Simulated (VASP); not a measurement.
Input of a VASP 6.6.1 run:

INCAR

```
PREC = Accurate ; ENCUT = 520
EDIFF = 1E-7 ; ISMEAR = -1
SIGMA = 0.05 ; LREAL = F
LASPH = T ; NELM = 60
ALGO = Fast ; ISIF = 2
LWAVE = F ; LCHARG = T
GGA = PE ; LELF = T
LVHAR = T ; NBANDS = 62
```

File KPOINTS:

```
regular mesh
0
Gamma
  10 10 10
```

File POSCAR:

```
MnO2
1.0
   -4.9075000000      4.9075000000      1.4235000000
    4.9075000000     -4.9075000000      1.4235000000
    4.9075000000      4.9075000000     -1.4235000000
Mn O
4 8
Direct
    0.8300000000      0.6500000000      0.4800000000
    0.6500000000      0.1700000000      0.8200000000
    0.1700000000      0.3500000000      0.5200000000
    0.3500000000      0.8300000000      0.1800000000
    0.4580000000      0.1600000000      0.6180000000
    0.1600000000      0.5420000000      0.7020000000
    0.5420000000      0.8400000000      0.3820000000
    0.8400000000      0.4580000000      0.2980000000
    0.2050000000      0.1600000000      0.3650000000
    0.1600000000      0.7950000000      0.9550000000
    0.7950000000      0.8400000000      0.6350000000
    0.8400000000      0.2050000000      0.0450000000
```

Potentials or basis: VASP PAW PBE potentials, release 64 (Mn_pv, O).

Command:

```sh
$ cat potpaw_PBE.64/Mn_pv/POTCAR potpaw_PBE.64/O/POTCAR > POTCAR
$ mpirun -np 1 vasp_std > vasp.out
```

Question: Estimate the pressure.

Answer: -4.2 GPa.

Question: Predict the band gap on the k mesh.

Answer: Zero (bands 50 and 51 overlap by 0.43 eV).

Stress tensor (GPa, compression positive):
```
-3.37  0.00  0.00
 0.00 -3.37  0.00
 0.00  0.00 -5.71
```

Caveat: the cell stands under tension; the run has no spin polarisation; semilocal functionals often make such compounds metallic where correlation or magnetic order opens a gap, which also shifts bond lengths; forces of over 1 eV/Å act on the atoms, so gaps and moduli don't describe the material at rest. Spin polarisation is off, so any magnetic state and its effect on volume and gap are missing.

Timing: the PBE single point behind this (12 atoms in its input) took 95 min of wall time on one MPI rank of virtual AMD Turin. The host was shared with other jobs.
